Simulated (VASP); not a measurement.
# As in VASP: single point with r2SCAN+rVV10

Aim: the single point of As with r2SCAN+rVV10.

Everything below comes from runs of VASP 6.6.1. Logs are shortened: lines on timing, memory, paths and dates and some standing lists are left out, and cuts for length are marked.

### 1 The cell of the first run

The cell holds a slab with vacuum, 2 atoms: a = 3.619 Å, b = 3.619 Å, c = 22.500 Å, α = 90.00°, β = 90.00°, γ = 120.00°.

### 2 Single point, r2SCAN+rVV10

File POSCAR:

```
As
1.0
    3.6188151869      0.0000000000      0.0000000000
   -1.8094075934      3.1339858834      0.0000000000
    0.0000000000      0.0000000000     22.5000000000
As
2
Direct
    0.0000000000      0.0000000000      0.6060913362
    0.3333333333      0.6666666667      0.6663722641
```

File INCAR.step1:

```
  ALGO = Normal
  DIPOL = 0.5 0.5 0.636
  EDIFF = 1E-5
  ENCUT = 440
  GGA = PE
  GGA_COMPAT = F
  IDIPOL = 3
  ISMEAR = 0
  LASPH = T
  LCHARG = F
  LDIPOL = T
  LREAL = F
  LWAVE = T
  NBANDS = 12
  NELM = 120
  NELMDL = -8
  PREC = Accurate
  SIGMA = 0.04
```

File INCAR.step2:

```
  ALGO = Normal
  BPARAM = 11.95
  CPARAM = 0.0093
  DIPOL = 0.5 0.5 0.636
  EDIFF = 1E-6
  ENCUT = 440
  GGA_COMPAT = F
  IDIPOL = 3
  ISIF = 2
  ISMEAR = 0
  ISTART = 1
  IVDW_NL = 2
  LASPH = T
  LCHARG = F
  LDIPOL = T
  LMIXTAU = T
  LREAL = F
  LUSE_VDW = T
  LWAVE = F
  METAGGA = R2SCAN
  NBANDS = 12
  NELM = 120
  PREC = Accurate
  SIGMA = 0.04
```

File KPOINTS:

```
k-points
0
Gamma
  12 12 1
```

Potentials or basis: VASP PAW PBE potentials, release 64 (As).

The run is started by

```console
cat potpaw_PBE.64/As/POTCAR > POTCAR
cp INCAR.step1 INCAR
mpirun -np 1 vasp_std > vasp.out
cp INCAR.step2 INCAR
mpirun -np 1 vasp_std > vasp.out
```

OUTCAR:

```text
BPARAM = 11.95
   EDIFF = 1E-6
   ENCUT = 440
   ISIF = 2
   ISMEAR = 0
   ISTART = 1
   IVDW_NL = 2
   LASPH = T
   LREAL = F
   METAGGA = R2SCAN
   NELM = 120
   PREC = Accurate

 ion  position               nearest neighbor table
   1  0.000  0.000  0.606-   2 2.49   2 2.49   2 2.49
   2  0.333  0.667  0.666-   1 2.49   1 2.49   1 2.49

  LATTYP: Found a hexagonal cell.
 ALAT       =     3.6188151869
 C/A-ratio  =     6.2175045804

  Lattice vectors:

 A1 = (   3.6188151869,   0.0000000000,   0.0000000000)
 A2 = (  -1.8094075934,   3.1339858834,   0.0000000000)
 A3 = (   0.0000000000,   0.0000000000,  22.5000000000)

Analysis of symmetry for initial positions (statically):
=====================================================================
 Subroutine PRICEL returns:
 Original cell was already a primitive cell.

 Routine SETGRP: Setting up the symmetry group for a
 hexagonal supercell.

 Subroutine GETGRP returns: Found 12 space group operations
 (whereof  6 operations were pure point group operations)
 out of a pool of 24 trial point group operations.

The static configuration has the point symmetry C_3v.
 The point group associated with its full space group is D_3d.

Analysis of symmetry for dynamics (positions and initial velocities):
=====================================================================
 Subroutine PRICEL returns:
 Original cell was already a primitive cell.

 Routine SETGRP: Setting up the symmetry group for a
 hexagonal supercell.

 Subroutine GETGRP returns: Found 12 space group operations
 (whereof  6 operations were pure point group operations)
 out of a pool of 24 trial point group operations.

The dynamic configuration has the point symmetry C_3v.
 The point group associated with its full space group is D_3d.

 Subroutine INISYM returns: Found 12 space group operations
 (whereof  6 operations are pure point group operations),
 and found     1 'primitive' translations

----------------------------------------------------------------------------------------

                                     Primitive cell

  volume of cell :     255.1796

  direct lattice vectors                    reciprocal lattice vectors
     3.618815187  0.000000000  0.000000000     0.276333537  0.159541242  0.000000000
    -1.809407593  3.133985883  0.000000000     0.000000000  0.319082484  0.000000000
     0.000000000  0.000000000 22.500000000     0.000000000  0.000000000  0.044444444

  length of vectors
     3.618815187  3.618815187 22.500000000     0.319082484  0.319082484  0.044444444

  position of ions in fractional coordinates (direct lattice)
     0.000000000  0.000000000  0.606091336
     0.333333333  0.666666667  0.666372264

  ion indices of the primitive-cell ions
   primitive index   ion index
                 1           1
                 2           2

----------------------------------------------------------------------------------------

 KPOINTS: k-points

Automatic generation of k-mesh.
 Grid dimensions read from file:
 generate k-points for:   12   12    1

 Generating k-lattice:

  Cartesian coordinates                     Fractional coordinates (reciprocal lattice)
     0.023027795  0.013295103  0.000000000     0.083333333  0.000000000  0.000000000
     0.000000000  0.026590207  0.000000000     0.000000000  0.083333333  0.000000000
     0.000000000  0.000000000  0.044444444     0.000000000  0.000000000  1.000000000

  Length of vectors
     0.026590207  0.026590207  0.044444444

  Shift w.r.t. Gamma in fractional coordinates (k-lattice)
     0.000000000  0.000000000  0.000000000

 Subroutine IBZKPT returns following result:
 ===========================================

 Found     19 irreducible k-points:

 Following reciprocal coordinates:
            Coordinates               Weight
  0.000000  0.000000  0.000000      1.000000
  0.083333  0.000000  0.000000      6.000000
  0.166667 -0.000000  0.000000      6.000000
  0.250000 -0.000000  0.000000      6.000000
  0.333333  0.000000  0.000000      6.000000
  0.416667 -0.000000  0.000000      6.000000
[... 11 lines left out ...]
  0.333333  0.250000  0.000000     12.000000
  0.333333  0.333333  0.000000      2.000000
   k-points           NKPTS =     19   k-points in BZ     NKDIM =     19   number of bands    NBANDS=     12
   number of dos      NEDOS =    301   number of ions     NIONS =      2
   total plane-waves  NPLWV = 125440
   dimension x,y,z NGX =    28 NGY =   28 NGZ =  160
   dimension x,y,z NGXF=    56 NGYF=   56 NGZF=  320
   ions per type =               2
   NGX,Y,Z   is equivalent  to a cutoff of  12.86, 12.86, 11.82 a.u.
   NGXF,Y,Z  is equivalent  to a cutoff of  25.73, 25.73, 23.64 a.u.
 SYSTEM =  unknown system
   PREC   = accura    normal or accurate (medium, high low for compatibility)
   ISTART =      1    job   : 0-new  1-cont  2-samecut
   ICHARG =      0    charge: 1-file 2-atom 10-const
   ISPIN  =      1    spin polarized calculation?
   LNONCOLLINEAR =      F non collinear calculations
   LSORBIT =      F    spin-orbit coupling
   LASPH  =      T    aspherical Exc in radial PAW
   ENCUT  =  440.0 eV  32.34 Ry    5.69 a.u.   6.19  6.19 38.48*2*pi/ulx,y,z
   NELM   =    120;   NELMIN=  2; NELMDL=  0     # of ELM steps
   EDIFF  = 0.1E-05   stopping-criterion for ELM
   LREAL  =      F    real-space projection
   EDIFFG = 0.1E-04   stopping-criterion for IOM
   NSW    =      0    number of steps for IOM
   IBRION =     -1    ionic relax: 0-MD 1-quasi-New 2-CG
   NFREE  =      0    steps in history (QN), initial steepest desc. (CG)
   ISIF   =      2    stress and relaxation
   ISYM   =      2    0-nonsym 1-usesym 2-fastsym
   POTIM  = 0.5000    time-step for ionic-motion
   TEBEG  =    0.0;   TEEND  =   0.0 temperature during run
   PSTRESS=    0.0 pullay stress
   NELECT =      10.0000    total number of electrons
   NUPDOWN=      -1.0000    fix difference up-down
   EMIN   =  10.00;   EMAX   =-10.00  energy-range for DOS
   EFERMI =   0.00;   METHOD = LEGACY
   ISMEAR =     0;   SIGMA  =   0.04  broadening in eV -4-tet -1-fermi 0-gaus
   EFERMI_NEDOS =   21; number of points for ismear=-14 and -15
   IALGO  =     38    algorithm
   IMIX   =      4    mixing-type and parameters
     AMIX     =   0.40;   BMIX     =  1.00
     AMIX_MAG =   1.60;   BMIX_MAG =  1.00
  volume/ion in A,a.u.               =     127.59       861.02
  Fermi-wavevector in a.u.,A,eV,Ry     =   0.556066  1.050812  4.207046  0.309209
  Thomas-Fermi vector in A             =   1.590073
   LORBIT       =      0    0 simple, 1 ext, 2 COOP (PROOUT), +10 PAW based schemes
   METAGGA = R2SCAN    functional components
   LHFCALC =     F    Hartree Fock is set to
   AEXX    =    0.0000 exact exchange contribution
   IVDW_NL    =     2    kernel type
   BPARAM     =11.9500
   IVDW    =     0    specifies the selected vdW correction
   LEPSILON=     F    determine dielectric tensor
   LRPA    =     F    only Hartree local field effects (RPA)
 non-spin polarized calculation
 Gauss-broadening in eV      SIGMA  =   0.04
  energy-cutoff  :      440.00
  volume of cell :      255.18
 maximum number of plane-waves:      5376
 NGX is ok and might be reduce to    28

 dipolmoment           0.000000      0.000000      0.000000 electrons x Angstroem

 number of electron       9.9999999 magnetization

 dipolmoment           0.000000      0.000000     -0.000008 electrons x Angstroem

 Free energy of the ion-electron system (eV)
  ---------------------------------------------------
  ext. energy  EPLUGINS =         0.00000000
  ---------------------------------------------------
  free energy    TOTEN  =       -28.98438975 eV

  energy without entropy =      -28.98438975  energy(sigma->0) =      -28.98438975

 E-fermi :  -3.9992     XC(G=0):  -2.2563

 val. band max:       -4.2313273083   @ k =   0.0000   0.0000   0.0000
 cond. band min:      -2.1413761420   @ k =   0.3333   0.0000   0.0000
 fundamental gap:      2.0899511662
 Fermi energy:        -3.9992156153

 k-point     1 :       0.0000    0.0000    0.0000
  band No.  band energies     occupation
      1     -18.1387      2.00000
      2     -11.2725      2.00000
      3      -4.4171      2.00000
      4      -4.2313      2.00000
      5      -4.2313      2.00000
      6      -1.8623      0.00000
      7      -0.3807      0.00000
      8      -0.3807      0.00000
      9       1.4756      0.00000
     10       1.6279      0.00000
     11       2.1396      0.00000
     12       2.5925      0.00000

 k-point     2 :       0.0833    0.0000    0.0000
  band No.  band energies     occupation
      1     -18.0424      2.00000
      2     -11.2644      2.00000
      3      -5.1037      2.00000
      4      -4.4414      2.00000
      5      -4.3778      2.00000
      6      -1.2547      0.00000
      7      -0.4340      0.00000
      8      -0.1521      0.00000
      9       1.5960      0.00000
     10       1.7341      0.00000
     11       2.2425      0.00000
     12       2.7021      0.00000

 k-point     3 :       0.1667   -0.0000    0.0000
  band No.  band energies     occupation
      1     -17.7564      2.00000
      2     -11.2963      2.00000
      3      -6.4361      2.00000
      4      -4.9109      2.00000
      5      -4.3021      2.00000
      6      -1.5494      0.00000
      7       0.3145      0.00000
      8       0.3973      0.00000
      9       1.9154      0.00000
     10       2.0586      0.00000
     11       2.5414      0.00000
     12       3.0157      0.00000
[... 211 lines left out ...]
 k-point    18 :       0.3333    0.2500    0.0000
  band No.  band energies     occupation
      1     -15.0838      2.00000
      2     -13.7820      2.00000
      3      -8.3869      2.00000
      4      -6.5323      2.00000
      5      -5.5697      2.00000
      6      -1.3953      0.00000
      7       0.5399      0.00000
      8       1.0777      0.00000
      9       4.2293      0.00000
     10       4.9752      0.00000
     11       5.2564      0.00000
     12       5.5828      0.00000

 k-point    19 :       0.3333    0.3333    0.0000
  band No.  band energies     occupation
      1     -14.4198      2.00000
      2     -14.4198      2.00000
      3      -8.6268      2.00000
      4      -6.0306      2.00000
      5      -6.0306      2.00000
      6      -1.6369      0.00000
      7       1.0359      0.00000
      8       1.0359      0.00000
      9       4.6842      0.00000
     10       5.4167      0.00000
     11       5.4171      0.00000
     12       6.2021      0.00000

------------------------ aborting loop because EDIFF is reached ----------------------------------------

 vacuum level on the upper side and lower side of the slab       (xc-potential included)        -0.051        -0.038

  FORCE on cell =-STRESS in cart. coord.  units (eV):
  Direction    XX          YY          ZZ          XY          YZ          ZX
  --------------------------------------------------------------------------------------
  -------------------------------------------------------------------------------------
  Total       -0.7049432     -0.7049432      0.1257282     -0.0000000      0.0000000      0.0000000
  in kB       -4.4260748     -4.4260748      0.7894003     -0.0000000      0.0000000      0.0000000
  external PRESSURE =      -2.6875831 kB  Pullay stress =       0.0000000 kB

 VOLUME and BASIS-vectors are now :
 -----------------------------------------------------------------------------
  energy-cutoff  :      440.00
  volume of cell :      255.18
      direct lattice vectors                 reciprocal lattice vectors
     3.618815187  0.000000000  0.000000000     0.276333537  0.159541242  0.000000000
    -1.809407593  3.133985883  0.000000000     0.000000000  0.319082484  0.000000000
     0.000000000  0.000000000 22.500000000     0.000000000  0.000000000  0.044444444

 POSITION                                       TOTAL-FORCE (eV/Angst)
 -----------------------------------------------------------------------------------
      0.00000      0.00000     13.63706        -0.000000      0.000000     -0.103095
     -0.00000      2.08932     14.99338         0.000000     -0.000000      0.103095
 -----------------------------------------------------------------------------------
    total drift:                                0.000000      0.000000     -0.000009

  FREE ENERGIE OF THE ION-ELECTRON SYSTEM (eV)
  ---------------------------------------------------
  free  energy   TOTEN  =       -28.9843897510 eV

  energy  without entropy=      -28.9843897510  energy(sigma->0) =      -28.98438975

 vacuum level on the upper side and lower side of the slab         1.626         1.657
```

Wall time 7 min (1 thread of Intel Xeon 8481C, shared host); peak memory 0.82 GiB.

Results:

| Property | Result |
| --- | --- |
| Free energy | -28.9844 eV |
| Largest force | 0.103 eV/Å |
| Band gap on the k mesh | 2.09 eV (least direct gap 2.31 eV) |

Forces on the atoms (eV/Å):
```
As   0.000  0.000 -0.103
As   0.000  0.000  0.103
```

Caveat: the PAW data sets were made with another functional, which shifts forces and pressure a little.
